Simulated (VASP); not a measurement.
Write the native input for VASP 6.6.1 that does the following.

| Property | Result |
| --- | --- |
| Task | single point |
| Functional | PBE |
| Potentials or basis | VASP PAW PBE potentials, release 64 (Nb_sv, Sn_d) |
| Cutoff | 500 eV |
| k mesh | 8 × 8 × 8 |
| Occupations | fermi-dirac, width 0.15 eV |
| Spin | no spin polarisation |
| Dipole correction | no |
| Further INCAR settings | ALGO = Normal; EDIFF = 1e-06; NBANDS = 63 |

The structure of Nb3Sn lies in POSCAR:

```
Nb3Sn
1.0
    5.3215128782      0.0000000000      0.0000000000
    0.0000000000      5.3215128782      0.0000000000
    0.0000000000      0.0000000000      5.3215128782
Nb Sn
6 2
Direct
    0.2500000000      0.0000000000      0.5000000000
    0.5000000000      0.7500000000      0.0000000000
    0.7500000000      0.0000000000      0.5000000000
    0.5000000000      0.2500000000      0.0000000000
    0.0000000000      0.5000000000      0.7500000000
    0.0000000000      0.5000000000      0.2500000000
    0.0000000000      0.0000000000      0.0000000000
    0.5000000000      0.5000000000      0.5000000000
```

One way to write it, as run:

INCAR

```
SYSTEM = Nb3Sn
  ALGO = Normal
  EDIFF = 1E-6
  ENCUT = 500
  GGA = PE
  GGA_COMPAT = .FALSE.
  ISIF = 2
  ISMEAR = -1
  LASPH = .TRUE.
  LCHARG = .TRUE.
  LELF = .TRUE.
  LREAL = .FALSE.
  LVHAR = .TRUE.
  LWAVE = .FALSE.
  NBANDS = 63
  NELM = 120
  PREC = Accurate
  SIGMA = 0.15
```

KPOINTS

```
k-points
0
G
  8 8 8
  0 0 0
```

Potentials or basis: VASP PAW PBE potentials, release 64 (Nb_sv, Sn_d).

Launch:

```console
$ cat potpaw_PBE.64/Nb_sv/POTCAR potpaw_PBE.64/Sn_d/POTCAR > POTCAR
$ mpirun -np 1 vasp_std > vasp.out
```

It gave:

The pressure is -0.2 GPa. The band gap on the k mesh is zero (bands 53 and 54 overlap by 0.57 eV).

Caveat: spin-orbit coupling is left out, which moves the levels of the heavy elements.

It took 7.1 min on 1 thread of Oxide Virtual Turin-like Processor (shared host), peak memory 0.35 GiB.
